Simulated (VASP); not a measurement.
Write the native input for VASP 6.6.1 that does the following.

* Task: single point
* Functional: PBE
* Potentials or basis: VASP PAW PBE potentials, release 64 (In_d, P)
* Cutoff: 500 eV
* k mesh: 8 × 8 × 8
* Occupations: gaussian, width 0.02 eV
* Spin: no spin polarisation
* Dipole correction: no
* Further INCAR settings: ALGO = Normal; EDIFF = 1e-06; NBANDS = 16

The structure of InP lies in POSCAR:

```
InP
1.0
    0.0000000000      2.9799752769      2.9799752769
    2.9799752769      0.0000000000      2.9799752769
    2.9799752769      2.9799752769      0.0000000000
In P
1 1
Direct
    0.0000000000      0.0000000000      0.0000000000
    0.2500000000      0.2500000000      0.2500000000
```

These files were run (other wordings do the same):

INCAR

```
PREC = Accurate ; ENCUT = 500
EDIFF = 1E-6 ; ISMEAR = 0
SIGMA = 0.02 ; LREAL = False
LASPH = True ; NELM = 120
ALGO = Normal ; ISIF = 2
LWAVE = False ; LCHARG = False
GGA = PE ; NBANDS = 16
GGA_COMPAT = False
```

KPOINTS

```
Automatic mesh
0
Gamma
  8 8 8
```

Potentials or basis: VASP PAW PBE potentials, release 64 (In_d, P).

Launch:

```sh
$ cat potpaw_PBE.64/In_d/POTCAR potpaw_PBE.64/P/POTCAR > POTCAR
$ mpirun -np 1 vasp_std > vasp.out
```

Results of the run:

- Pressure: -0.1 GPa
- Band gap on the k mesh: 0.44 eV

Caveat: semilocal functionals underestimate gaps, and a narrow one can read as zero; spin-orbit coupling is left out, which moves the levels of the heavy elements.

It took 16 s on 1 thread of Intel Xeon 8481C (shared host), peak memory 0.18 GiB.
